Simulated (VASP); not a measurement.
Input of a VASP 6.6.1 run:

Contents of INCAR:

```
  PREC = Accurate
  ENCUT = 500
  EDIFF = 1E-7
  ISMEAR = 0
  SIGMA = 0.1
  LREAL = False
  LASPH = True
  NELM = 120
  ALGO = Normal
  ISIF = 3
  LWAVE = False
  LCHARG = False
  GGA = PE
  IBRION = 2
  NSW = 100
  EDIFFG = -0.01
  GGA_COMPAT = False
  NELMIN = 4
```

KPOINTS

```
regular mesh
0
Gamma
  8 8 8
```

Contents of POSCAR:

```
Ga
1.0
   -3.1619040311      3.1619040311      3.1619040311
    3.1619040311     -3.1619040311      3.1619040311
    3.1619040311      3.1619040311     -3.1619040311
Ga
6
Direct
    0.0000000000      0.3061021828      0.3061021828
    0.3061021828      0.0000000000      0.3061021828
    0.0000000000      0.6938978172      0.6938978172
    0.6938978172      0.0000000000      0.6938978172
    0.3061021828      0.3061021828      0.0000000000
    0.6938978172      0.6938978172      0.0000000000
```

Potentials or basis: VASP PAW PBE potentials, release 64 (Ga_d).

Command:

```sh
$ cat potpaw_PBE.64/Ga_d/POTCAR > POTCAR
$ mpirun -np 1 vasp_std > vasp.out
```

Question: Predict the relaxed volume.

Answer: 21.03 Å³/atom.

Question: Estimate the relaxed cell.

Answer: a = 5.473 Å, b = 5.473 Å, c = 5.473 Å, α = 109.47°, β = 109.47°, γ = 109.47°.

Question: What does it give for the space group after relaxing (to 0.1 Å)?

Answer: Im-3m (No. 229).

Question: Estimate the band gap on the k mesh.

Answer: Zero (bands 39 and 40 overlap by 2.08 eV).

Final structure:
```
CELL_PARAMETERS angstrom
-3.15964 3.15964 3.15964
3.15964 -3.15964 3.15964
3.15964 3.15964 -3.15964
ATOMIC_POSITIONS crystal
Ga 0.00000 0.30585 0.30585
Ga 0.30585 0.00000 0.30585
Ga 0.00000 0.69415 0.69415
Ga 0.69415 0.00000 0.69415
Ga 0.30585 0.30585 0.00000
Ga 0.69415 0.69415 0.00000
```

Cost: the PBE cell relaxation behind this (6 atoms in its input) took 5.9 min (wall time) on one MPI rank of virtual AMD Turin. The host was shared with other jobs.
